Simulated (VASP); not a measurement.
Here is a VASP 6.6.1 calculation.

POSCAR

```
BN
1.0
    2.4008894129      0.0000000000      0.0000000000
   -1.2004447065      2.0792312233      0.0000000000
    0.0000000000      0.0000000000      7.0392450032
B N
2 2
Direct
    0.3333333333      0.6666666667      0.2500000000
    0.6666666667      0.3333333333      0.7500000000
    0.3333333333      0.6666666667      0.7500000000
    0.6666666667      0.3333333333      0.2500000000
```

INCAR.step1

```
SYSTEM = BN
ALGO = Normal ; EDIFF = 1E-4
ENCUT = 520 ; GGA = PE
ISMEAR = 0 ; LASPH = .TRUE.
LCHARG = .FALSE. ; LREAL = .FALSE.
LWAVE = .TRUE. ; NBANDS = 16
NELM = 80 ; PREC = Accurate
SIGMA = 0.02
```

The input INCAR.step2:

```
SYSTEM = BN
ALGO = Normal ; EDIFF = 1E-6
ENCUT = 520 ; ISIF = 2
ISMEAR = 0 ; ISTART = 1
LASPH = .TRUE. ; LCHARG = .TRUE.
LELF = .TRUE. ; LMIXTAU = .TRUE.
LREAL = .FALSE. ; LVHAR = .TRUE.
LWAVE = .FALSE. ; METAGGA = R2SCAN
NBANDS = 16 ; NELM = 80
PREC = Accurate ; SIGMA = 0.02
```

Contents of KPOINTS:

```
k-points
0
G
  12 12 4
  0 0 0
```

Potentials or basis: VASP PAW PBE potentials, release 64 (B, N).

The run is started by

```sh
$ cat potpaw_PBE.64/B/POTCAR potpaw_PBE.64/N/POTCAR > POTCAR
$ cp INCAR.step1 INCAR
$ mpirun -np 1 vasp_std > vasp.out
$ cp INCAR.step2 INCAR
$ mpirun -np 1 vasp_std > vasp.out
```

(1) What does it give for the pressure?

(2) Estimate the band gap on the k mesh.

Answers

(1) 34.3 GPa.

(2) 5.13 eV (least direct gap 5.72 eV).

Caveat: the cell differs from its parent crystal (biaxial strain in the a-b plane: -4.0 %); the stress differs along the axes, from -1 to 52 GPa; the PAW data sets were made with another functional, which shifts forces and pressure a little.

The r2SCAN single point behind this (4 atoms in its input) needed 60 s (wall time) on one MPI rank of Intel Xeon 6975P-C (Granite Rapids). The host was shared with other jobs.
